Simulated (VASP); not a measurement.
# GaSb in VASP: notebook

The runs below take GaSb through single point, with PBE+D3(BJ).

Everything below comes from runs of VASP 6.6.1. Logs are shortened: lines on timing, memory, paths and dates and some standing lists are left out, and cuts for length are marked.

**1. The cell of the first run**

The cell holds a slab with vacuum, 4 atoms: a = 4.349 Å, b = 4.349 Å, c = 18.910 Å, α = 90.00°, β = 90.00°, γ = 120.00°.

**2. Single point, PBE+D3(BJ) (layers slid over each other)**

File INCAR:

```
SYSTEM = GaSb
PREC     = Accurate       ! precision mode
ENCUT    = 400            ! plane-wave cutoff, eV
EDIFF    = 1E-6           ! SCF threshold, eV
ISMEAR   = 0              ! smearing method
SIGMA    = 0.05           ! smearing width, eV
LREAL    = .False.        ! projectors in reciprocal space
LASPH    = .True.         ! aspherical terms in the spheres
NELM     = 120            ! most SCF steps
ALGO     = Normal         ! electronic algorithm
ISIF     = 2              ! what is computed and relaxed
LWAVE    = .False.        ! write WAVECAR
LCHARG   = .False.        ! write CHGCAR
LDIPOL   = .True.       
IDIPOL   = 3            
DIPOL    = 0.5 0.5 0.368
GGA      = PE             ! functional
IVDW     = 12             ! dispersion correction
NBANDS   = 26             ! bands
GGA_COMPAT= .False.      
NELMDL   = -8
```

File KPOINTS:

```
regular mesh
0
Gamma
  6 6 1
  0 0 0
```

File POSCAR:

```
GaSb
1.0
    4.3491655207      0.0000000000      0.0000000000
   -2.1745827604      3.7664878262      0.0000000000
    0.0000000000      0.0000000000     18.9102906451
Ga Sb
2 2
Direct
    0.3333333333      0.6666666667      0.2752546442
    1.5555555556     -0.5555555556      0.4976280281
    0.6666666667      0.3333333333      0.2379656709
    1.2222222222     -0.2222222222      0.4603390549
```

Potentials or basis: VASP PAW PBE potentials, release 64 (Ga_d, Sb).

Run with:

```sh
$ cat potpaw_PBE.64/Ga_d/POTCAR potpaw_PBE.64/Sb/POTCAR > POTCAR
$ mpirun -np 1 vasp_std > vasp.out
```

OUTCAR:

```text
SYSTEM = GaSb
   PREC = Accurate
   ENCUT = 400
   EDIFF = 1E-6
   ISMEAR = 0
   LREAL = .False.
   LASPH = .True.
   NELM = 120
   ISIF = 2
   GGA = PE
   IVDW = 12
   NELMDL = -8
 IVDW          = 12

 ion  position               nearest neighbor table
   1  0.333  0.667  0.275-   3 2.61   3 2.61   3 2.61
   2  0.556  0.444  0.498-   4 2.61   4 2.61   4 2.61
   3  0.667  0.333  0.238-   1 2.61   1 2.61   1 2.61
   4  0.222  0.778  0.460-   2 2.61   2 2.61   2 2.61

  LATTYP: Found a hexagonal cell.
 ALAT       =     4.3491655207
 C/A-ratio  =     4.3480273526

  Lattice vectors:

 A1 = (   4.3491655207,   0.0000000000,   0.0000000000)
 A2 = (  -2.1745827604,   3.7664878262,   0.0000000000)
 A3 = (   0.0000000000,   0.0000000000,  18.9102906451)

Analysis of symmetry for initial positions (statically):
=====================================================================
 Subroutine PRICEL returns:
 Original cell was already a primitive cell.

 Routine SETGRP: Setting up the symmetry group for a
 hexagonal supercell.

 Subroutine GETGRP returns: Found  2 space group operations
 (whereof  2 operations were pure point group operations)
 out of a pool of 24 trial point group operations.

The static configuration has the point symmetry C_1h.

Analysis of symmetry for dynamics (positions and initial velocities):
=====================================================================
 Subroutine PRICEL returns:
 Original cell was already a primitive cell.

 Routine SETGRP: Setting up the symmetry group for a
 hexagonal supercell.

 Subroutine GETGRP returns: Found  2 space group operations
 (whereof  2 operations were pure point group operations)
 out of a pool of 24 trial point group operations.

The dynamic configuration has the point symmetry C_1h.

 Subroutine INISYM returns: Found  2 space group operations
 (whereof  2 operations are pure point group operations),
 and found     1 'primitive' translations

----------------------------------------------------------------------------------------

                                     Primitive cell

  volume of cell :     309.7710

  direct lattice vectors                    reciprocal lattice vectors
     4.349165521  0.000000000  0.000000000     0.229929166  0.132749666  0.000000000
    -2.174582760  3.766487826  0.000000000     0.000000000  0.265499332  0.000000000
     0.000000000  0.000000000 18.910290645     0.000000000  0.000000000  0.052881260

  length of vectors
     4.349165521  4.349165521 18.910290645     0.265499332  0.265499332  0.052881260

  position of ions in fractional coordinates (direct lattice)
     0.333333333  0.666666667  0.275254644
     0.555555556  0.444444444  0.497628028
     0.666666667  0.333333333  0.237965671
     0.222222222  0.777777778  0.460339055

  ion indices of the primitive-cell ions
   primitive index   ion index
                 1           1
                 2           2
                 3           3
                 4           4

----------------------------------------------------------------------------------------

 KPOINTS: regular mesh

Automatic generation of k-mesh.
 Grid dimensions read from file:
 generate k-points for:    6    6    1

 Generating k-lattice:

  Cartesian coordinates                     Fractional coordinates (reciprocal lattice)
     0.038321528  0.022124944  0.000000000     0.166666667 -0.000000000  0.000000000
     0.000000000  0.044249889  0.000000000     0.000000000  0.166666667  0.000000000
     0.000000000  0.000000000  0.052881260     0.000000000  0.000000000  1.000000000

  Length of vectors
     0.044249889  0.044249889  0.052881260

  Shift w.r.t. Gamma in fractional coordinates (k-lattice)
     0.000000000  0.000000000  0.000000000

 Subroutine IBZKPT returns following result:
 ===========================================

 Found     13 irreducible k-points:

 Following reciprocal coordinates:
            Coordinates               Weight
  0.000000  0.000000  0.000000      1.000000
  0.166667 -0.000000  0.000000      4.000000
 -0.166667  0.166667  0.000000      2.000000
  0.333333 -0.000000  0.000000      4.000000
 -0.333333  0.333333  0.000000      2.000000
  0.500000 -0.000000  0.000000      2.000000
  0.500000  0.500000  0.000000      1.000000
  0.166667  0.166667  0.000000      2.000000
 -0.166667  0.333333  0.000000      4.000000
  0.333333  0.166667  0.000000      4.000000
 -0.166667  0.500000  0.000000      4.000000
  0.500000  0.333333  0.000000      4.000000
  0.333333  0.333333  0.000000      2.000000
   k-points           NKPTS =     13   k-points in BZ     NKDIM =     13   number of bands    NBANDS=     26
   number of dos      NEDOS =    301   number of ions     NIONS =      4
   total plane-waves  NPLWV =  98784
   dimension x,y,z NGX =    28 NGY =   28 NGZ =  126
   dimension x,y,z NGXF=    56 NGYF=   56 NGZF=  252
   ions per type =               2   2
   NGX,Y,Z   is equivalent  to a cutoff of  10.70, 10.70, 11.08 a.u.
   NGXF,Y,Z  is equivalent  to a cutoff of  21.41, 21.41, 22.15 a.u.
 SYSTEM =  GaSb
   PREC   = accura    normal or accurate (medium, high low for compatibility)
   ISTART =      0    job   : 0-new  1-cont  2-samecut
   ICHARG =      2    charge: 1-file 2-atom 10-const
   ISPIN  =      1    spin polarized calculation?
   LNONCOLLINEAR =      F non collinear calculations
   LSORBIT =      F    spin-orbit coupling
   LASPH  =      T    aspherical Exc in radial PAW
   ENCUT  =  400.0 eV  29.40 Ry    5.42 a.u.   7.09  7.09 30.84*2*pi/ulx,y,z
   NELM   =    120;   NELMIN=  2; NELMDL= -8     # of ELM steps
   EDIFF  = 0.1E-05   stopping-criterion for ELM
   LREAL  =      F    real-space projection
   EDIFFG = 0.1E-04   stopping-criterion for IOM
   NSW    =      0    number of steps for IOM
   IBRION =     -1    ionic relax: 0-MD 1-quasi-New 2-CG
   NFREE  =      0    steps in history (QN), initial steepest desc. (CG)
   ISIF   =      2    stress and relaxation
   ISYM   =      2    0-nonsym 1-usesym 2-fastsym
   POTIM  = 0.5000    time-step for ionic-motion
   TEBEG  =    0.0;   TEEND  =   0.0 temperature during run
   PSTRESS=    0.0 pullay stress
   NELECT =      36.0000    total number of electrons
   NUPDOWN=      -1.0000    fix difference up-down
   EMIN   =  10.00;   EMAX   =-10.00  energy-range for DOS
   EFERMI =   0.00;   METHOD = LEGACY
   ISMEAR =     0;   SIGMA  =   0.05  broadening in eV -4-tet -1-fermi 0-gaus
   EFERMI_NEDOS =   21; number of points for ismear=-14 and -15
   IALGO  =     38    algorithm
   IMIX   =      4    mixing-type and parameters
     AMIX     =   0.40;   BMIX     =  1.00
     AMIX_MAG =   1.60;   BMIX_MAG =  1.00
  volume/ion in A,a.u.               =      77.44       522.61
  Fermi-wavevector in a.u.,A,eV,Ry     =   0.798906  1.509713  8.683919  0.638250
  Thomas-Fermi vector in A             =   1.905907
   LORBIT       =      0    0 simple, 1 ext, 2 COOP (PROOUT), +10 PAW based schemes
   GGA     = PE    functional components
   LHFCALC =     F    Hartree Fock is set to
   AEXX    =    0.0000 exact exchange contribution
   IVDW    =    12    specifies the selected vdW correction
   LEPSILON=     F    determine dielectric tensor
   LRPA    =     F    only Hartree local field effects (RPA)
 non-spin polarized calculation
 Gauss-broadening in eV      SIGMA  =   0.05
  energy-cutoff  :      400.00
  volume of cell :      309.77
 maximum number of plane-waves:      5661
   NGX = 15   NGY = 15   NGZ = 61

 number of electron      36.0000026 magnetization

 dipolmoment           0.000000      0.000000     -0.112729 electrons x Angstroem

 Free energy of the ion-electron system (eV)
  ---------------------------------------------------
  ext. energy  EPLUGINS =         0.00000000
  ---------------------------------------------------
  free energy    TOTEN  =       -13.24745529 eV

  energy without entropy =      -13.24745138  energy(sigma->0) =      -13.24745334

 E-fermi :  -1.0528     XC(G=0):  -4.1916

 val. band max:       -1.1763812940   @ k =   0.0000   0.0000   0.0000
 cond. band min:      -0.9302083797   @ k =   0.0000   0.0000   0.0000
 fundamental gap:      0.2461729143
 Fermi energy:        -1.0528207958

 k-point     1 :       0.0000    0.0000    0.0000
  band No.  band energies     occupation
      1     -16.4735      2.00000
      2     -16.4200      2.00000
      3     -16.4193      2.00000
      4     -16.3577      2.00000
      5     -16.3571      2.00000
      6     -15.7613      2.00000
[... 18 lines left out ...]
     25       2.9278      0.00000
     26       3.0363      0.00000

 k-point     2 :       0.1667   -0.0000    0.0000
  band No.  band energies     occupation
      1     -16.4691      2.00000
      2     -16.4238      2.00000
      3     -16.4196      2.00000
      4     -16.3600      2.00000
      5     -16.3531      2.00000
      6     -15.7570      2.00000
[... 18 lines left out ...]
     25       3.2379      0.00000
     26       3.3333      0.00000

 k-point     3 :      -0.1667    0.1667    0.0000
  band No.  band energies     occupation
      1     -16.4692      2.00000
      2     -16.4233      2.00000
      3     -16.4202      2.00000
      4     -16.3595      2.00000
      5     -16.3534      2.00000
      6     -15.7569      2.00000
[... 18 lines left out ...]
     25       3.1724      0.00000
     26       3.4286      0.00000

 k-point     4 :       0.3333   -0.0000    0.0000
  band No.  band energies     occupation
      1     -16.4600      2.00000
      2     -16.4321      2.00000
      3     -16.4199      2.00000
      4     -16.3650      2.00000
      5     -16.3445      2.00000
      6     -15.7483      2.00000
[... 18 lines left out ...]
     25       4.5137      0.00000
     26       4.6443      0.00000

 k-point     5 :      -0.3333    0.3333    0.0000
  band No.  band energies     occupation
      1     -16.4604      2.00000
      2     -16.4315      2.00000
      3     -16.4205      2.00000
      4     -16.3643      2.00000
      5     -16.3447      2.00000
      6     -15.7478      2.00000
[... 18 lines left out ...]
     25       4.4719      0.00000
     26       4.5473      0.00000

 k-point     6 :       0.5000   -0.0000    0.0000
  band No.  band energies     occupation
      1     -16.4548      2.00000
      2     -16.4368      2.00000
      3     -16.4201      2.00000
      4     -16.3675      2.00000
      5     -16.3400      2.00000
      6     -15.7436      2.00000
[... 108 lines left out ...]
 k-point    10 :       0.3333    0.1667    0.0000
  band No.  band energies     occupation
      1     -16.4533      2.00000
      2     -16.4369      2.00000
      3     -16.4212      2.00000
      4     -16.3666      2.00000
      5     -16.3414      2.00000
      6     -15.7420      2.00000
[... 18 lines left out ...]
     25       4.3782      0.00000
     26       4.9206      0.00000

 k-point    11 :      -0.1667    0.5000    0.0000
  band No.  band energies     occupation
      1     -16.4535      2.00000
      2     -16.4368      2.00000
      3     -16.4213      2.00000
      4     -16.3665      2.00000
      5     -16.3414      2.00000
      6     -15.7418      2.00000
[... 18 lines left out ...]
     25       4.5850      0.00000
     26       4.9359      0.00000

 k-point    12 :       0.5000    0.3333    0.0000
  band No.  band energies     occupation
      1     -16.4539      2.00000
      2     -16.4362      2.00000
      3     -16.4216      2.00000
      4     -16.3661      2.00000
      5     -16.3415      2.00000
      6     -15.7413      2.00000
[... 18 lines left out ...]
     25       4.4984      0.00000
     26       4.9214      0.00000

 k-point    13 :       0.3333    0.3333    0.0000
  band No.  band energies     occupation
      1     -16.4461      2.00000
      2     -16.4424      2.00000
      3     -16.4225      2.00000
      4     -16.3668      2.00000
      5     -16.3406      2.00000
      6     -15.7341      2.00000
[... 18 lines left out ...]
     25       4.7234      0.00000
     26       4.9011      0.00000

------------------------ aborting loop because EDIFF is reached ----------------------------------------

 vacuum level on the upper side and lower side of the slab       (xc-potential included)        -0.614         0.497

 Edisp (eV)   -0.80179

 E8    (eV) :    -0.3875

  FORCE on cell =-STRESS in cart. coord.  units (eV):
  Direction    XX          YY          ZZ          XY          YZ          ZX
  --------------------------------------------------------------------------------------
  -------------------------------------------------------------------------------------
  Total      -0.12362     0.02483    -0.81933     0.12856    -0.01048     0.01815
  in kB      -0.63939     0.12842    -4.23770     0.66494    -0.05419     0.09387
  external pressure =       -1.58 kB  Pullay stress =        0.00 kB

 VOLUME and BASIS-vectors are now :
 -----------------------------------------------------------------------------
  energy-cutoff  :      400.00
  volume of cell :      309.77
      direct lattice vectors                 reciprocal lattice vectors
     4.349165521  0.000000000  0.000000000     0.229929166  0.132749666  0.000000000
    -2.174582760  3.766487826  0.000000000     0.000000000  0.265499332  0.000000000
     0.000000000  0.000000000 18.910290645     0.000000000  0.000000000  0.052881260

 POSITION                                       TOTAL-FORCE (eV/Angst)
 -----------------------------------------------------------------------------------
     -0.00000      2.51099      5.20515        -0.047582      0.027471      0.291395
      1.44972      1.67399      9.41029         0.016951     -0.009787      0.021470
      2.17458      1.25550      4.50000         0.039361     -0.022725     -0.074501
     -0.72486      2.92949      8.70515        -0.008730      0.005040     -0.238365
 -----------------------------------------------------------------------------------
    total drift:                               -0.001589      0.000915      0.000957

  FREE ENERGIE OF THE ION-ELECTRON SYSTEM (eV)
  ---------------------------------------------------
  free  energy   TOTEN  =       -14.0492448209 eV

  energy  without entropy=      -14.0492409155  energy(sigma->0) =      -14.04924287

 vacuum level on the upper side and lower side of the slab         2.757         3.992
```

It took 1.9 min on 1 thread of Intel Xeon 8481C, shared host; peak memory 0.32 GiB.

What came out:

```yaml
Free_energy: -14.0492 eV
Largest_force: 0.297 eV/Å
Band_gap_on_the_k_mesh: 0.25 eV
Dispersion_energy_per_atom: -0.200 eV
```

Forces in eV/Å, atoms in the order of the input:
```
Ga  -0.048  0.027  0.291
Ga   0.017 -0.010  0.021
Sb   0.039 -0.023 -0.075
Sb  -0.009  0.005 -0.238
```

Caveat: the cell differs from its parent crystal (layers slid over each other); semilocal functionals underestimate gaps, and a narrow one can read as zero; spin-orbit coupling is left out, which moves the levels of the heavy elements.

(Part 1 of 2 ends here.)
